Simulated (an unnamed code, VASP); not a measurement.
**ScGaO in VASP and in the unnamed code**

File INCAR:

```
SYSTEM = ScGaO
ALGO = Normal
EDIFF = 1E-7
EDIFFG = -0.01
ENCUT = 600
GGA = PE
IBRION = 2
ISIF = 3
ISMEAR = 0
LASPH = .True.
LCHARG = .False.
LREAL = .False.
LWAVE = .False.
NELM = 100
NSW = 100
PREC = Accurate
SIGMA = 0.1
```

Contents of KPOINTS:

```
k-points
0
Gamma
  10 10 6
  0 0 0
```

POSCAR

```
ScGaO
1.0
    3.7020861498      0.0000000000      0.0000000000
    0.0000000000      3.7020861498      0.0000000000
    0.0000000000      0.0000000000      7.0936801130
Sc Ga O
2 2 2
Direct
    0.0000000000      0.5000000000      0.1338884873
    0.5000000000      0.0000000000      0.8661115127
    0.0000000000      0.5000000000      0.5545765509
    0.5000000000      0.0000000000      0.4454234491
    0.0000000000      0.0000000000      0.0000000000
    0.5000000000      0.5000000000      0.0000000000
```

Input for the unnamed code:

```yaml
crystal:
  lattice:
    - [3.7020861498, 0.0, 0.0]
    - [0.0, 3.7020861498, 0.0]
    - [0.0, 0.0, 7.093680113]
  atoms:
    - { symbol: Sc, position: [0.0, 0.5, 0.1338884873] }
    - { symbol: Sc, position: [0.5, 0.0, 0.8661115127] }
    - { symbol: Ga, position: [0.0, 0.5, 0.5545765509] }
    - { symbol: Ga, position: [0.5, 0.0, 0.4454234491] }
    - { symbol: O, position: [0.0, 0.0, 0.0] }
    - { symbol: O, position: [0.5, 0.5, 0.0] }
basis:
  ecutwfc: 420
kpoints:
  mp_grid: { grid: [10, 10, 6] }
hamiltonian:
  xc: pbe
scf:
  occupations: { method: gaussian, width: 0.1 }
output:
  forces: true
  stress: true
  eigenvalues: true
  write_density: true
  write_potential: true
  elf: true
  volumetric_format: npy
relax:
  adjacent_minimum: "off"
  f_tol: 0.01
  max_steps: 80
  cell: { stress_tol: 0.05 }
```

Alike in both runs: task relaxation of cell and atoms; functional PBE; k mesh 10 × 10 × 6; occupations gaussian, width 0.1 eV; no spin polarisation.

|  | VASP | unnamed code |
| --- | --- | --- |
| version | VASP 6.6.1 | unnamed code |
| potentials or method | VASP PAW PBE potentials, release 64 (Sc_sv, Ga_d, O) | scalar-relativistic, plane waves, PAW |
| plane-wave cutoff (eV) | 600 | 420 |
| valence electrons in the cell | 60 | 60 |

|  | VASP | unnamed code | unnamed code less VASP |
| --- | --- | --- | --- |
| gap on the k mesh at the Fermi level, each at its own relaxed structure (eV) | none | none | - |
| relaxed volume (Å³/atom) | 16.24 | 16.20 | -0.046 |
| relaxed length of the cell vector where the two differ most in proportion (Å) | 3.695 | 3.691 | -0.0041 |

A gap of «none» marks a metal or a gap that the smearing closes.

Time and hardware:

- unnamed code: 31 s of wall time on 1 thread of an AMD EPYC 9R45 (Zen 5), started by `dft run input.yaml --threads 1 --pin off --max-ram 2560MiB --backend cpu --events-out ev --progress --plain --runs-dir out`.

Each time is that of a single run on a host shared with other jobs, which can slow it. The unnamed code's time covers its whole relaxation, of 6 steps. The unnamed code was a development build. These times show the scale of the cost.
